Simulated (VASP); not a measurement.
# TaC (Fm-3m) in VASP: settings compared, part 2 of 2

VASP 6.6.1. The steps go on from the part before.

## 3. Relaxation of cell and atoms, RPBE+D4

The input, INCAR:

```
SYSTEM = TaC
ALGO     = Normal         ! electronic algorithm
EDIFF    = 1E-7           ! SCF threshold, eV
EDIFFG   = -0.01          ! ionic threshold
ENCUT    = 600            ! plane-wave cutoff, eV
GGA      = RP             ! functional
GGA_COMPAT= .FALSE.      
IBRION   = 2              ! ionic algorithm
ISIF     = 3              ! what is computed and relaxed
ISMEAR   = -1             ! smearing method
IVDW     = 13             ! dispersion correction
LASPH    = .TRUE.         ! aspherical terms in the spheres
LCHARG   = .FALSE.        ! write CHGCAR
LREAL    = .FALSE.        ! projectors in reciprocal space
LWAVE    = .FALSE.        ! write WAVECAR
NELM     = 120            ! most SCF steps
NELMIN   = 4            
NSW      = 60             ! ionic steps
PREC     = Accurate       ! precision mode
SIGMA    = 0.05           ! smearing width, eV
```

The input, KPOINTS:

```
k-points
0
G
  10 10 10
  0 0 0
```

The input, POSCAR:

```
TaC
1.0
    0.0000000000      2.2230000000      2.2230000000
    2.2230000000      0.0000000000      2.2230000000
    2.2230000000      2.2230000000      0.0000000000
Ta C
1 1
Direct
    0.0000000000      0.0000000000      0.0000000000
    0.5000000000      0.5000000000      0.5000000000
```

Potentials or basis: VASP PAW PBE potentials, release 64 (Ta_pv, C).

The run is started by

```sh
cat potpaw_PBE.64/Ta_pv/POTCAR potpaw_PBE.64/C/POTCAR > POTCAR
mpirun -np 1 vasp_std > vasp.out
```

OUTCAR:

```text
SYSTEM = TaC
   EDIFF = 1E-7
   EDIFFG = -0.01
   ENCUT = 600
   GGA = RP
   IBRION = 2
   ISIF = 3
   ISMEAR = -1
   IVDW = 13
   LASPH = .TRUE.
   LREAL = .FALSE.
   NELM = 120
   NELMIN = 4
   NSW = 60
   PREC = Accurate

 ion  position               nearest neighbor table
   1  0.000  0.000  0.000-   2 2.22   2 2.22   2 2.22   2 2.22   2 2.22   2 2.22
   2  0.500  0.500  0.500-   1 2.22   1 2.22   1 2.22   1 2.22   1 2.22   1 2.22

  LATTYP: Found a face centered cubic cell.
 ALAT       =     4.4460000000

  Lattice vectors:

 A1 = (   0.0000000000,   2.2230000000,   2.2230000000)
 A2 = (   2.2230000000,   0.0000000000,   2.2230000000)
 A3 = (   2.2230000000,   2.2230000000,   0.0000000000)

Analysis of symmetry for initial positions (statically):
=====================================================================
 Subroutine PRICEL returns:
 Original cell was already a primitive cell.

 Routine SETGRP: Setting up the symmetry group for a
 face centered cubic supercell.

 Subroutine GETGRP returns: Found 48 space group operations
 (whereof 48 operations were pure point group operations)
 out of a pool of 48 trial point group operations.

The static configuration has the point symmetry O_h .

Analysis of symmetry for dynamics (positions and initial velocities):
=====================================================================
 Subroutine PRICEL returns:
 Original cell was already a primitive cell.

 Routine SETGRP: Setting up the symmetry group for a
 face centered cubic supercell.

 Subroutine GETGRP returns: Found 48 space group operations
 (whereof 48 operations were pure point group operations)
 out of a pool of 48 trial point group operations.

The dynamic configuration has the point symmetry O_h .

 Subroutine INISYM returns: Found 48 space group operations
 (whereof 48 operations are pure point group operations),
 and found     1 'primitive' translations

----------------------------------------------------------------------------------------

                                     Primitive cell

  volume of cell :      21.9709

  direct lattice vectors                    reciprocal lattice vectors
     0.000000000  2.223000000  2.223000000    -0.224921278  0.224921278  0.224921278
     2.223000000  0.000000000  2.223000000     0.224921278 -0.224921278  0.224921278
     2.223000000  2.223000000  0.000000000     0.224921278  0.224921278 -0.224921278

  length of vectors
     3.143796749  3.143796749  3.143796749     0.389575080  0.389575080  0.389575080

  position of ions in fractional coordinates (direct lattice)
     0.000000000  0.000000000  0.000000000
     0.500000000  0.500000000  0.500000000

  ion indices of the primitive-cell ions
   primitive index   ion index
                 1           1
                 2           2

----------------------------------------------------------------------------------------

 KPOINTS: k-points

Automatic generation of k-mesh.
 Grid dimensions read from file:
 generate k-points for:   10   10   10

 Generating k-lattice:

  Cartesian coordinates                     Fractional coordinates (reciprocal lattice)
    -0.022492128  0.022492128  0.022492128     0.100000000  0.000000000  0.000000000
     0.022492128 -0.022492128  0.022492128     0.000000000  0.100000000  0.000000000
     0.022492128  0.022492128 -0.022492128     0.000000000  0.000000000  0.100000000

  Length of vectors
     0.038957508  0.038957508  0.038957508

  Shift w.r.t. Gamma in fractional coordinates (k-lattice)
     0.000000000  0.000000000  0.000000000

 Subroutine IBZKPT returns following result:
 ===========================================

 Found     47 irreducible k-points:

 Following reciprocal coordinates:
            Coordinates               Weight
  0.000000  0.000000  0.000000      1.000000
  0.100000  0.000000  0.000000      8.000000
  0.200000  0.000000  0.000000      8.000000
  0.300000  0.000000  0.000000      8.000000
  0.400000  0.000000  0.000000      8.000000
  0.500000  0.000000  0.000000      4.000000
[... 16 lines left out ...]
  0.300000  0.300000  0.000000      6.000000
  0.400000  0.300000  0.000000     24.000000
 [... further k-points ...]
   k-points           NKPTS =     47   k-points in BZ     NKDIM =     47   number of bands    NBANDS=     11
   number of dos      NEDOS =    301   number of ions     NIONS =      2
   total plane-waves  NPLWV =  21952
   dimension x,y,z NGX =    28 NGY =   28 NGZ =   28
   dimension x,y,z NGXF=    56 NGYF=   56 NGZF=   56
   ions per type =               1   1
   NGX,Y,Z   is equivalent  to a cutoff of  14.81, 14.81, 14.81 a.u.
   NGXF,Y,Z  is equivalent  to a cutoff of  29.61, 29.61, 29.61 a.u.
 SYSTEM =  TaC
   PREC   = accura    normal or accurate (medium, high low for compatibility)
   ISTART =      0    job   : 0-new  1-cont  2-samecut
   ICHARG =      2    charge: 1-file 2-atom 10-const
   ISPIN  =      1    spin polarized calculation?
   LNONCOLLINEAR =      F non collinear calculations
   LSORBIT =      F    spin-orbit coupling
   LASPH  =      T    aspherical Exc in radial PAW
   ENCUT  =  600.0 eV  44.10 Ry    6.64 a.u.   6.28  6.28  6.28*2*pi/ulx,y,z
   NELM   =    120;   NELMIN=  4; NELMDL= -5     # of ELM steps
   EDIFF  = 0.1E-06   stopping-criterion for ELM
   LREAL  =      F    real-space projection
   EDIFFG = -.1E-01   stopping-criterion for IOM
   NSW    =     60    number of steps for IOM
   IBRION =      2    ionic relax: 0-MD 1-quasi-New 2-CG
   NFREE  =      1    steps in history (QN), initial steepest desc. (CG)
   ISIF   =      3    stress and relaxation
   ISYM   =      2    0-nonsym 1-usesym 2-fastsym
   POTIM  = 0.5000    time-step for ionic-motion
   TEBEG  =    0.0;   TEEND  =   0.0 temperature during run
   PSTRESS=    0.0 pullay stress
   NELECT =      15.0000    total number of electrons
   NUPDOWN=      -1.0000    fix difference up-down
   EMIN   =  10.00;   EMAX   =-10.00  energy-range for DOS
   EFERMI =   0.00;   METHOD = LEGACY
   ISMEAR =    -1;   SIGMA  =   0.05  broadening in eV -4-tet -1-fermi 0-gaus
   EFERMI_NEDOS =   21; number of points for ismear=-14 and -15
   IALGO  =     38    algorithm
   IMIX   =      4    mixing-type and parameters
     AMIX     =   0.40;   BMIX     =  1.00
     AMIX_MAG =   1.60;   BMIX_MAG =  1.00
  volume/ion in A,a.u.               =      10.99        74.13
  Fermi-wavevector in a.u.,A,eV,Ry     =   1.441526  2.724089 28.272865  2.077997
  Thomas-Fermi vector in A             =   2.560148
   LORBIT       =      0    0 simple, 1 ext, 2 COOP (PROOUT), +10 PAW based schemes
   GGA     = RP    functional components
   LHFCALC =     F    Hartree Fock is set to
   AEXX    =    0.0000 exact exchange contribution
   IVDW    =    13    specifies the selected vdW correction
   LEPSILON=     F    determine dielectric tensor
   LRPA    =     F    only Hartree local field effects (RPA)
 conjugate gradient relaxation of ions
 non-spin polarized calculation
  energy-cutoff  :      600.00
  volume of cell :       21.97
 maximum number of plane-waves:       754
 NGX is ok and might be reduce to    28
   NGX = 13   NGY = 13   NGZ = 13

--------------------------------------- Ionic step        1  -------------------------------------------

 number of electron      14.9999999 magnetization

 Free energy of the ion-electron system (eV)
  ---------------------------------------------------
  ext. energy  EPLUGINS =         0.00000000
  ---------------------------------------------------
  free energy    TOTEN  =       -21.20356425 eV

  energy without entropy =      -21.20115587  energy(sigma->0) =      -21.20236006

------------------------ aborting loop because EDIFF is reached ----------------------------------------

  DFT-D4 for vdW energy calculation

  Edisp (eV):   -1.13976
[... 71 lines left out ...]
--------------------------------------- Ionic step        3  -------------------------------------------

 number of electron      15.0000000 magnetization

 Free energy of the ion-electron system (eV)
  ---------------------------------------------------
  ext. energy  EPLUGINS =         0.00000000
  ---------------------------------------------------
  free energy    TOTEN  =       -21.21376838 eV

  energy without entropy =      -21.21131406  energy(sigma->0) =      -21.21254122

 E-fermi :   8.4493     XC(G=0): -13.1470

 val. band max:        8.4128971219   @ k =   0.2000   0.0000   0.0000
 cond. band min:       8.6082392920   @ k =  -0.4000   0.3000   0.0000
 fundamental gap:      0.1953421701
 Fermi energy:         8.4493262436

 k-point     1 :       0.0000    0.0000    0.0000
  band No.  band energies     occupation
      1     -26.6188      2.00000
      2     -26.6188      2.00000
      3     -26.6188      2.00000
      4      -6.3769      2.00000
      5       7.1694      2.00000
      6       7.1694      2.00000
      7       7.1694      2.00000
      8       8.0010      1.99974
      9       8.0010      1.99974
     10       8.0010      1.99974
     11       9.1460      0.00000
[... 309 lines left out ...]
 k-point    24 :       0.4000    0.3000    0.0000
  band No.  band energies     occupation
      1     -27.1356      2.00000
      2     -26.8286      2.00000
      3     -26.8070      2.00000
      4      -4.0343      2.00000
      5       2.4516      2.00000
      6       4.1541      2.00000
      7       5.7719      2.00000
      8       6.6423      2.00000
      9      11.2318      0.00000
     10      12.5116      0.00000
     11      12.7322      0.00000

 [... further k-points ...]

------------------------ aborting loop because EDIFF is reached ----------------------------------------

  DFT-D4 for vdW energy calculation

  Edisp (eV):   -1.13077
[... 25 lines left out ...]
  FREE ENERGIE OF THE ION-ELECTRON SYSTEM (eV)
  ---------------------------------------------------
  free  energy   TOTEN  =       -22.3445338655 eV

  energy  without entropy=      -22.3420795434  energy(sigma->0) =      -22.34330670

 reached required accuracy - stopping structural energy minimisation
```

It took 56 s on 1 thread of Intel Xeon 8259CL, shared host; peak memory 0.15 GiB.

Results:

```
Free energy                           : -22.3445 eV
Relaxed volume                        : 11.07 Å³/atom
Relaxed cell                          : a = 3.151 Å, b = 3.151 Å, c = 3.151 Å, α = 60.00°, β = 60.00°, γ = 60.00°
Space group after relaxing (to 0.1 Å) : Fm-3m (No. 225)
Energy gained by relaxing             : 0.6 meV/atom
Ionic steps                           : 3
Pressure after relaxing               : 0.0 GPa
Band gap on the k mesh                : zero (an odd number of electrons rules out a gap without spin polarisation)
Dispersion energy per atom            : -0.565 eV
```

Step by step:
```
step  energy change (eV)  largest force (eV/Å)  pressure (GPa)  volume (Å³)
   1              0.0000                0.0000            2.45        21.97
   2              0.0053                0.0000           -5.40        22.51
   3             -0.0012                0.0000            0.00        22.13
```

Final structure:
```
Ta C
1.0
     0.00000    2.22841    2.22841
     2.22841    0.00000    2.22841
     2.22841    2.22841    0.00000
Ta C
1 1
Cartesian
  0.0000 0.0000 0.0000
  2.2284 2.2284 2.2284
```

Levels at points of the mesh, in eV from the Fermi level:
```tsv
k point	band 5	band 6	band 7	band 8	band 9	band 10	band 11
(0.00, 0.00, 0.00)	-1.28	-1.28	-1.28	-0.45	-0.45	-0.45	0.70
(0.50, 0.00, 0.00)	-8.70	-5.44	-5.44	2.78	2.78	3.76	5.40
(0.50, 0.50, 0.00)	-4.61	-4.50	-1.75	-1.75	2.65	4.15	4.15
```

Caveat: the PAW data sets were made with another functional, which shifts forces and pressure a little; spin-orbit coupling is left out, which moves the levels of the heavy elements; an odd number of electrons without spin polarisation forces a metal; a magnetic or distorted state may lie lower.

The gap in the log of VASP goes by the Fermi energy; the results here count the filled bands.